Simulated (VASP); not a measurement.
Input of a VASP 6.6.1 run:

File INCAR:

```
PREC = Accurate
ENCUT = 750
EDIFF = 1E-6
ISMEAR = 0
SIGMA = 0.15
LREAL = False
LASPH = True
NELM = 120
ALGO = Normal
ISIF = 2
LWAVE = False
LCHARG = False
GGA = PE
NBANDS = 26
GGA_COMPAT = False
```

Contents of KPOINTS:

```
Automatic mesh
0
Gamma
  3 3 3
```

Contents of POSCAR:

```
LiZnF3
1.0
    4.0256001748      0.0000000000      0.0000000000
    0.0000000000      4.0256001748      0.0000000000
    0.0000000000      0.0000000000      4.0256001748
Li Zn F
1 1 3
Direct
    0.5000000000      0.5000000000      0.5000000000
    0.0000000000      0.0000000000      0.0000000000
    0.5000000000      0.0000000000      0.0000000000
    0.0000000000      0.5000000000      0.0000000000
    0.0000000000      0.0000000000      0.5000000000
```

Potentials or basis: VASP PAW PBE potentials, release 64 (Li_sv, Zn, F).

Run with:

```console
$ cat potpaw_PBE.64/Li_sv/POTCAR potpaw_PBE.64/Zn/POTCAR potpaw_PBE.64/F/POTCAR > POTCAR
$ mpirun -np 1 vasp_std > vasp.out
```

(1) Predict the pressure.

(2) What does it give for the band gap on the k mesh?

## Answers

(1) 0.3 GPa.

(2) 3.67 eV (least direct gap 5.25 eV).

Caveat: the k points lie up to 0.52 Å⁻¹ apart; an odd mesh through Γ misses points on the zone boundary, where band edges can lie.

Timing: the PBE single point behind this (5 atoms in its input) needed 11 s (wall time) on one MPI rank of Intel Xeon 8481C. The host was shared with other jobs, which can slow a run.
